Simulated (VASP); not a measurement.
# Mg3CO3 in VASP: a series of runs

Mg3CO3 is run at these levels: PBE; tasks: single point.

Everything below comes from runs of VASP 6.6.1. Logs are shortened: lines on timing, memory, paths and dates and some standing lists are left out, and cuts for length are marked.

### Step 1. The cell of the first run

The cell holds a slab with vacuum, 7 atoms: a = 3.009 Å, b = 3.009 Å, c = 23.079 Å, α = 90.00°, β = 90.00°, γ = 120.00°.

### Step 2. Single point, PBE, collinear spin

INCAR reads:

```
ALGO = Normal
DIPOL = 0.5 0.5 0.344
EDIFF = 1E-6
ENCUT = 520
GGA = PE
IDIPOL = 3
ISIF = 2
ISMEAR = 0
ISPIN = 2
LASPH = True
LCHARG = False
LDIPOL = True
LORBIT = 11
LREAL = False
LWAVE = False
MAGMOM = 0 0 0 0 0 0 2
NBANDS = 27
NELM = 150
PREC = Accurate
SIGMA = 0.05
```

KPOINTS reads:

```
k-points
0
Gamma
  9 9 1
```

POSCAR reads:

```
Mg3CO3
1.0
    3.0085896345      0.0000000000      0.0000000000
   -1.5042948172      2.6055150530      0.0000000000
    0.0000000000      0.0000000000     23.0789991983
O Mg C
3 3 1
Direct
    0.3333333333      0.6666666667      0.1733177408
    0.0000000000      0.0000000000      0.2797566348
    0.6666666667      0.3333333333      0.3878522578
    0.6666666667      0.3333333333      0.2265371878
    0.3333333333      0.6666666667      0.3281901435
    0.0000000000      0.0000000000      0.4367173425
    0.6666666667     -0.6666666667      0.5766714182
```

Potentials or basis: VASP PAW PBE potentials, release 64 (O, Mg, C).

Launch:

```sh
> cat potpaw_PBE.64/O/POTCAR potpaw_PBE.64/Mg/POTCAR potpaw_PBE.64/C/POTCAR > POTCAR
> mpirun -np 1 vasp_std > vasp.out
```

OUTCAR:

```text
EDIFF = 1E-6
   ENCUT = 520
   GGA = PE
   ISIF = 2
   ISMEAR = 0
   ISPIN = 2
   LASPH = True
   LORBIT = 11
   LREAL = False
   NELM = 150
   PREC = Accurate

 ion  position               nearest neighbor table
   1  0.333  0.667  0.173-   4 2.13   4 2.13   4 2.13
   2  0.000  0.000  0.280-   5 2.07   5 2.07   5 2.07   4 2.13   4 2.13   4 2.13
   3  0.667  0.333  0.388-   6 2.07   6 2.07   6 2.07   5 2.22   5 2.22   5 2.22
   4  0.667  0.333  0.227-   1 2.13   2 2.13   1 2.13   2 2.13   2 2.13   1 2.13   5 2.92   5 2.92
                             5 2.92
   5  0.333  0.667  0.328-   2 2.07   2 2.07   2 2.07   3 2.22   3 2.22   3 2.22   4 2.92   4 2.92
                             4 2.92   6 3.05   6 3.05   6 3.05
   6  0.000  0.000  0.437-   3 2.07   3 2.07   3 2.07   5 3.05   5 3.05   5 3.05
   7  0.667  0.333  0.577-

  LATTYP: Found a hexagonal cell.
 ALAT       =     3.0085896345
 C/A-ratio  =     7.6710359345

  Lattice vectors:

 A1 = (   3.0085896345,   0.0000000000,   0.0000000000)
 A2 = (  -1.5042948172,   2.6055150530,   0.0000000000)
 A3 = (   0.0000000000,   0.0000000000,  23.0789991983)

Analysis of symmetry for initial positions (statically):
=====================================================================
 Subroutine PRICEL returns:
 Original cell was already a primitive cell.

 Routine SETGRP: Setting up the symmetry group for a
 hexagonal supercell.

 Subroutine GETGRP returns: Found  6 space group operations
 (whereof  6 operations were pure point group operations)
 out of a pool of 24 trial point group operations.

The static configuration has the point symmetry C_3v.

Analysis of symmetry for dynamics (positions and initial velocities):
=====================================================================
 Subroutine PRICEL returns:
 Original cell was already a primitive cell.

 Routine SETGRP: Setting up the symmetry group for a
 hexagonal supercell.

 Subroutine GETGRP returns: Found  6 space group operations
 (whereof  6 operations were pure point group operations)
 out of a pool of 24 trial point group operations.

The dynamic configuration has the point symmetry C_3v.

Analysis of structural, dynamic, and magnetic symmetry:
=====================================================================
 Subroutine PRICEL returns:
 Original cell was already a primitive cell.

 Routine SETGRP: Setting up the symmetry group for a
 hexagonal supercell.

 Subroutine GETGRP returns: Found  6 space group operations
 (whereof  6 operations were pure point group operations)
 out of a pool of 24 trial point group operations.

The overall configuration has the point symmetry C_3v.

 Subroutine INISYM returns: Found  6 space group operations
 (whereof  6 operations are pure point group operations),
 and found     1 'primitive' translations

----------------------------------------------------------------------------------------

                                     Primitive cell

  volume of cell :     180.9146

  direct lattice vectors                    reciprocal lattice vectors
     3.008589634  0.000000000  0.000000000     0.332381654  0.191900638  0.000000000
    -1.504294817  2.605515053  0.000000000     0.000000000  0.383801275  0.000000000
     0.000000000  0.000000000 23.078999198     0.000000000  0.000000000  0.043329435

  length of vectors
     3.008589634  3.008589634 23.078999198     0.383801275  0.383801275  0.043329435

  position of ions in fractional coordinates (direct lattice)
     0.333333333  0.666666667  0.173317741
     0.000000000  0.000000000  0.279756635
     0.666666667  0.333333333  0.387852258
     0.666666667  0.333333333  0.226537188
     0.333333333  0.666666667  0.328190144
     0.000000000  0.000000000  0.436717343
     0.666666667  0.333333333  0.576671418

  ion indices of the primitive-cell ions
   primitive index   ion index
                 1           1
                 2           2
                 3           3
                 4           4
                 5           5
                 6           6
                 7           7

----------------------------------------------------------------------------------------

 KPOINTS: k-points

Automatic generation of k-mesh.
 Grid dimensions read from file:
 generate k-points for:    9    9    1

 Generating k-lattice:

  Cartesian coordinates                     Fractional coordinates (reciprocal lattice)
     0.036931295  0.021322293  0.000000000     0.111111111  0.000000000  0.000000000
     0.000000000  0.042644586  0.000000000     0.000000000  0.111111111  0.000000000
     0.000000000  0.000000000  0.043329435     0.000000000  0.000000000  1.000000000

  Length of vectors
     0.042644586  0.042644586  0.043329435

  Shift w.r.t. Gamma in fractional coordinates (k-lattice)
     0.000000000  0.000000000  0.000000000

 Subroutine IBZKPT returns following result:
 ===========================================

 Found     12 irreducible k-points:

 Following reciprocal coordinates:
            Coordinates               Weight
  0.000000  0.000000  0.000000      1.000000
  0.111111  0.000000  0.000000      6.000000
  0.222222 -0.000000  0.000000      6.000000
  0.333333  0.000000  0.000000      6.000000
  0.444444 -0.000000  0.000000      6.000000
  0.111111  0.111111  0.000000      6.000000
  0.222222  0.111111  0.000000     12.000000
  0.333333  0.111111  0.000000     12.000000
  0.444444  0.111111  0.000000      6.000000
  0.222222  0.222222  0.000000      6.000000
  0.333333  0.222222  0.000000     12.000000
  0.333333  0.333333  0.000000      2.000000
   k-points           NKPTS =     12   k-points in BZ     NKDIM =     12   number of bands    NBANDS=     27
   number of dos      NEDOS =    301   number of ions     NIONS =      7
   total plane-waves  NPLWV = 103680
   dimension x,y,z NGX =    24 NGY =   24 NGZ =  180
   dimension x,y,z NGXF=    48 NGYF=   48 NGZF=  360
   ions per type =               3   3   1
   NGX,Y,Z   is equivalent  to a cutoff of  13.26, 13.26, 12.97 a.u.
   NGXF,Y,Z  is equivalent  to a cutoff of  26.52, 26.52, 25.93 a.u.
 SYSTEM =  unknown system
   PREC   = accura    normal or accurate (medium, high low for compatibility)
   ISTART =      0    job   : 0-new  1-cont  2-samecut
   ICHARG =      2    charge: 1-file 2-atom 10-const
   ISPIN  =      2    spin polarized calculation?
   LNONCOLLINEAR =      F non collinear calculations
   LSORBIT =      F    spin-orbit coupling
   LASPH  =      T    aspherical Exc in radial PAW
   ENCUT  =  520.0 eV  38.22 Ry    6.18 a.u.   5.59  5.59 42.91*2*pi/ulx,y,z
   NELM   =    150;   NELMIN=  2; NELMDL= -5     # of ELM steps
   EDIFF  = 0.1E-05   stopping-criterion for ELM
   LREAL  =      F    real-space projection
   EDIFFG = 0.1E-04   stopping-criterion for IOM
   NSW    =      0    number of steps for IOM
   IBRION =     -1    ionic relax: 0-MD 1-quasi-New 2-CG
   NFREE  =      0    steps in history (QN), initial steepest desc. (CG)
   ISIF   =      2    stress and relaxation
   ISYM   =      2    0-nonsym 1-usesym 2-fastsym
   POTIM  = 0.5000    time-step for ionic-motion
   TEBEG  =    0.0;   TEEND  =   0.0 temperature during run
   PSTRESS=    0.0 pullay stress
   NELECT =      28.0000    total number of electrons
   NUPDOWN=      -1.0000    fix difference up-down
   EMIN   =  10.00;   EMAX   =-10.00  energy-range for DOS
   EFERMI =   0.00;   METHOD = LEGACY
   ISMEAR =     0;   SIGMA  =   0.05  broadening in eV -4-tet -1-fermi 0-gaus
   EFERMI_NEDOS =   21; number of points for ismear=-14 and -15
   IALGO  =     38    algorithm
   IMIX   =      4    mixing-type and parameters
     AMIX     =   0.40;   BMIX     =  1.00
     AMIX_MAG =   1.60;   BMIX_MAG =  1.00
  volume/ion in A,a.u.               =      25.84       174.41
  Fermi-wavevector in a.u.,A,eV,Ry     =   0.878961  1.660996 10.511489  0.772573
  Thomas-Fermi vector in A             =   1.999119
   LORBIT       =     11    0 simple, 1 ext, 2 COOP (PROOUT), +10 PAW based schemes
   GGA     = PE    functional components
   LHFCALC =     F    Hartree Fock is set to
   AEXX    =    0.0000 exact exchange contribution
   IVDW    =     0    specifies the selected vdW correction
   LEPSILON=     F    determine dielectric tensor
   LRPA    =     F    only Hartree local field effects (RPA)
 spin polarized calculation
 Gauss-broadening in eV      SIGMA  =   0.05
  energy-cutoff  :      520.00
  volume of cell :      180.91
 maximum number of plane-waves:      4908
 NGX is ok and might be reduce to    24

 dipolmoment           0.000000      0.000000      0.115337 electrons x Angstroem

 number of electron      28.0000004 magnetization       0.7660716

 dipolmoment           0.000000      0.000000     -0.163461 electrons x Angstroem

 Free energy of the ion-electron system (eV)
  ---------------------------------------------------
  ext. energy  EPLUGINS =         0.00000000
  ---------------------------------------------------
  free energy    TOTEN  =       -33.11396197 eV

  energy without entropy =      -33.10664860  energy(sigma->0) =      -33.11030528

 E-fermi :  -3.0016     XC(G=0):  -5.2402

 val. band max:       -3.0188729755   @ k =   0.1111   0.0000   0.0000
 cond. band min:      -2.9664904781   @ k =   0.3333   0.0000   0.0000
 fundamental gap:      0.0523824974
 Fermi energy:        -3.0016033077

 spin component 1

 k-point     1 :       0.0000    0.0000    0.0000
  band No.  band energies     occupation
      1     -23.2405      1.00000
      2     -21.9991      1.00000
      3     -18.7167      1.00000
      4     -12.7357      1.00000
      5     -10.1029      1.00000
      6      -7.7669      1.00000
[... 18 lines left out ...]
     25       7.1504      0.00000
     26       8.3087      0.00000
[... 295 lines left out ...]
      3     -18.0748      1.00000
      4     -10.6820      1.00000
      5      -9.5942      1.00000
      6      -9.4587      1.00000
[... 18 lines left out ...]
     25       7.9073      0.00000
     26       7.9926      0.00000
 Fermi energy:        -3.0016033077

 spin component 2

 k-point     1 :       0.0000    0.0000    0.0000
  band No.  band energies     occupation
      1     -23.2665      1.00000
      2     -22.0040      1.00000
      3     -18.7242      1.00000
      4     -11.7415      1.00000
      5     -10.1441      1.00000
      6      -7.7893      1.00000
[... 18 lines left out ...]
     25       7.2075      0.00000
     26       8.4769      0.00000
[... 295 lines left out ...]
      3     -18.0827      1.00000
      4      -9.6118      1.00000
      5      -9.4712      1.00000
      6      -9.4544      1.00000
[... 18 lines left out ...]
     25       7.9525      0.00000
     26       7.9952      0.00000
 [bands above 26 left out]

------------------------ aborting loop because EDIFF is reached ----------------------------------------

 vacuum level on the upper side and lower side of the slab       (xc-potential included)        -1.908         1.765

  FORCE on cell =-STRESS in cart. coord.  units (eV):
  Direction    XX          YY          ZZ          XY          YZ          ZX
  --------------------------------------------------------------------------------------
  -------------------------------------------------------------------------------------
  Total       -1.4717138     -1.4717138     -3.6261480     -0.0000000      0.0000000      0.0000000
  in kB      -13.0334809    -13.0334809    -32.1131267     -0.0000000      0.0000000      0.0000000
  external PRESSURE =     -19.3933628 kB  Pullay stress =       0.0000000 kB

 VOLUME and BASIS-vectors are now :
 -----------------------------------------------------------------------------
  energy-cutoff  :      520.00
  volume of cell :      180.91
      direct lattice vectors                 reciprocal lattice vectors
     3.008589634  0.000000000  0.000000000     0.332381654  0.191900638  0.000000000
    -1.504294817  2.605515053  0.000000000     0.000000000  0.383801275  0.000000000
     0.000000000  0.000000000 23.078999198     0.000000000  0.000000000  0.043329435

 POSITION                                       TOTAL-FORCE (eV/Angst)
 -----------------------------------------------------------------------------------
     -0.00000      1.73701      4.00000        -0.000000     -0.000000      1.595741
      0.00000      0.00000      6.45650         0.000000     -0.000000      1.531583
      1.50429      0.86851      8.95124        -0.000000      0.000000      0.255387
      1.50429      0.86851      5.22825         0.000000     -0.000000     -3.018588
     -0.00000      1.73701      7.57430        -0.000000     -0.000000     -0.145461
      0.00000      0.00000     10.07900         0.000000      0.000000      0.719151
      1.50429      0.86851     13.30900         0.000000     -0.000000     -0.937812
 -----------------------------------------------------------------------------------
    total drift:                                0.000000     -0.000000      0.001292

  FREE ENERGIE OF THE ION-ELECTRON SYSTEM (eV)
  ---------------------------------------------------
  free  energy   TOTEN  =       -33.1139619678 eV

  energy  without entropy=      -33.1066485993  energy(sigma->0) =      -33.11030528

 vacuum level on the upper side and lower side of the slab         3.142         6.927

 total charge

# of ion       s       p       d       tot
------------------------------------------
    1        1.594   3.219   0.000   4.813
    2        1.548   3.553   0.000   5.101
    3        1.554   3.514   0.000   5.068
    4        0.151   0.167   0.069   0.387
    5        0.149   0.172   0.074   0.395
    6        0.173   0.145   0.048   0.366
    7        1.063   0.879   0.000   1.942
--------------------------------------------------
tot          6.231  11.650   0.190  18.071

 magnetization (x)

# of ion       s       p       d       tot
------------------------------------------
    1       -0.000  -0.004   0.000  -0.004
    2        0.000  -0.002   0.000  -0.002
    3       -0.001  -0.016   0.000  -0.017
    4        0.000  -0.000   0.000   0.000
    5        0.000  -0.000  -0.000   0.000
    6       -0.009  -0.005   0.000  -0.015
    7        0.019   0.408   0.000   0.427
--------------------------------------------------
tot          0.009   0.380   0.000   0.389
```

Wall time 28 min (1 thread of Oxide Virtual Turin-like, shared host); peak memory 0.41 GiB.

Results:

- Free energy: -33.1140 eV
- Largest force: 3.019 eV/Å
- Net moment: 0.77 μB per cell
- Site moments: O -0.00, -0.02 (each value once); Mg +0.00, -0.01 (each value once); C +0.43 μB
- Valence electrons inside the program's atomic spheres: O 4.81, 5.10, 5.07; Mg 0.39, 0.40, 0.37; C 1.94

Forces on the atoms (eV/Å):
```
O    0.000  0.000  1.596
O    0.000  0.000  1.532
O    0.000  0.000  0.255
Mg   0.000  0.000 -3.019
Mg   0.000  0.000 -0.145
Mg   0.000  0.000  0.719
C    0.000  0.000 -0.938
```

Levels at points of the mesh, in eV from the Fermi level:
Spin up:
```
           k point  band 11  band 12  band 13  band 14  band 15  band 16  band 17  band 18  band 19  band 20
(0.00, 0.00, 0.00)    -2.41    -0.83    -0.13     0.42     0.42     2.48     2.48     3.04     4.45     6.00
```
Spin down:
```csv
k point,band 11,band 12,band 13,band 14,band 15,band 16,band 17,band 18
"(0.00, 0.00, 0.00)",-2.10,-0.71,0.41,0.41,0.88,3.14,3.18,3.18
```

Caveat: a moment this small can come from the mesh or the smearing.

[end of part 1 of 2]
